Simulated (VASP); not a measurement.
# GaN: single point with LDA

The system is GaN.

```xyz
4
Lattice="3.1518 0.0000 0.0000 -1.5759 2.7296 0.0000 0.0000 0.0000 5.1385" Properties=species:S:1:pos:R:3 pbc="T T T"
Ga    0.0000    1.8197    0.0010
Ga    1.5759    0.9099    2.5703
N     0.0000    1.8197    1.9351
N     1.5759    0.9099    4.5044
```

```json
{
  "Program": "VASP 6.6.1",
  "Task": "single point",
  "Functional": "LDA",
  "Potentials or basis": "VASP PAW LDA potentials, release 64 (Ga_d, N)",
  "Cutoff": "600 eV",
  "k mesh": "8 × 8 × 5",
  "Occupations": "gaussian, width 0.01 eV",
  "Spin": "no spin polarisation"
}
```

```yaml
Pressure: 1.0 GPa
Band_gap_on_the_k_mesh: 2.14 eV
```

Levels at points of the mesh, in eV from the valence-band top:
| k point | band 14 | band 15 | band 16 | band 17 | band 18 | band 19 | band 20 | band 21 | band 22 | band 23 |
| --- | --- | --- | --- | --- | --- | --- | --- | --- | --- | --- |
| (0.00, 0.00, 0.00) | -1.08 | -1.08 | -0.05 | 0.00 | 0.00 | 2.14 | 4.38 | 9.22 | 9.90 | 9.90 |
| (0.50, 0.00, 0.00) | -5.46 | -4.41 | -2.88 | -2.34 | -1.05 | 5.00 | 5.66 | 5.99 | 8.72 | 10.40 |

Run time: 44 s on 1 thread of Intel Xeon 8481C, with other jobs on the host, peak memory 0.17 GiB.
